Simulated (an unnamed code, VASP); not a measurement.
# Two plane-wave programs on Pb

```
Pb
1.0
     3.03861   -1.75032    0.00000
     3.03861    1.75032    0.00000
    -2.11546    0.00000    6.09522
Pb
2
Cartesian
  3.9848 0.0000 4.4269
  -0.0230 0.0000 1.6683
```

Alike in both runs: functional PBEsol; k mesh 9 × 9 × 5; occupations fermi-dirac, width 0.05 eV; non-collinear spin, spin-orbit coupling.

```csv
,VASP,unnamed code
version,VASP 6.6.1,unnamed code
potentials or method,"VASP PAW PBE potentials, release 64 (Pb_d)",unnamed-code PAW
plane-wave cutoff (eV),520,420
valence electrons in the cell,28,28
task,single point,band structure
```

```csv
,VASP,unnamed code,unnamed code less VASP
pressure (GPa),-1.6,-1.5,+0.10
"traceless stress, the component that is largest in VASP (GPa)",0.24,0.28,+0.032
rms of the force components (eV/Å),0.058,0.057,-0.0007
```

VASP's potentials were made for PBE, not for PBEsol. Atom by atom the forces differ by 0.002 eV/Å (rms over components).

How long it took:

- unnamed code: 47 s of wall time on 2 threads of an Arm Neoverse V2, started by `dft run input.yaml --threads 2 --pin off --max-ram 5632MiB --backend cpu --events-out ev --progress --plain --runs-dir out`.

Each time is that of a single run on a host shared with other jobs, which can slow it. A time includes anything else that the run computed. The unnamed code was a development build.
